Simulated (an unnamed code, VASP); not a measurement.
BN: VASP beside the unnamed code

File POSCAR:

```
BN
1.0
    0.0000000000      1.8378397167      1.7643261280
    1.8378397167      0.0000000000      1.7643261280
    1.8378397167      1.8378397167      0.0000000000
B N
1 1
Direct
    0.0000000000      0.0000000000      0.0000000000
    0.7500000000      0.7500000000      0.7500000000
```

File INCAR.step1:

```
PREC = Accurate
ENCUT = 1460
ISMEAR = 0
SIGMA = 0.05
LREAL = False
LASPH = True
NELM = 120
NBANDS = 11
GGA = PE
ALGO = Normal
EDIFF = 1E-5
LWAVE = True
LCHARG = False
GGA_COMPAT = False
```

INCAR.step2

```
PREC = Accurate
ENCUT = 1460
EDIFF = 1E-6
ISMEAR = 0
SIGMA = 0.05
LREAL = False
LASPH = True
NELM = 120
ALGO = Normal
ISIF = 2
LWAVE = False
LCHARG = True
METAGGA = R2SCAN
LMIXTAU = True
LELF = True
LVHAR = True
NBANDS = 11
ISTART = 1
GGA_COMPAT = False
```

Contents of KPOINTS:

```
regular mesh
0
Gamma
  12 12 12
```

Input for the unnamed code:

```yaml
crystal:
  lattice:
    - [0.0, 1.8378397167, 1.764326128]
    - [1.8378397167, 0.0, 1.764326128]
    - [1.8378397167, 1.8378397167, 0.0]
  atoms:
    - { symbol: B, position: [0.0, 0.0, 0.0] }
    - { symbol: "N", position: [0.75, 0.75, 0.75] }
basis:
  ecutwfc: 500
kpoints:
  mp_grid: { grid: [12, 12, 12] }
hamiltonian:
  xc: r2scan
scf:
  occupations: { method: gaussian, width: 0.05 }
output:
  forces: true
  stress: true
  eigenvalues: true
```

Alike in both runs: task single point; functional r2SCAN; k mesh 12 × 12 × 12; occupations gaussian, width 0.05 eV; no spin polarisation.

|  | VASP | unnamed code |
| --- | --- | --- |
| version | VASP 6.6.1 | unnamed code |
| potentials or method | VASP PAW PBE potentials, release 64 (B_h, N_h) | scalar-relativistic, plane waves, PAW |
| plane-wave cutoff (eV) | 1460 | 500 |
| valence electrons in the cell | 8 | 8 |

```tsv
	VASP	unnamed code	unnamed code less VASP
gap on the k mesh at the Fermi level (eV)	4.27	4.27	+0.006
least direct gap on the mesh (eV)	9.07	9.09	+0.017
pressure (GPa)	-5.6	-5.2	+0.44
traceless stress, the component that is largest in VASP (GPa)	16.44	16.40	-0.041
```

VASP's potentials were made for PBE, not for r2SCAN. The functional is the same, so the differences come from potentials, cutoffs and numerics.

Time and hardware:

- unnamed code: 8.1 s of wall time on 1 thread of an Intel Xeon at 2.5 GHz (Skylake/Cascade Lake), started by `dft run input.yaml --threads 1 --pin off --max-ram 2560MiB --backend cpu --events-out ev --progress --plain --runs-dir out`.

Each time is that of a single run on a shared host, so it is rough. A run may also have computed things that aren't shown. The unnamed code was a development build.
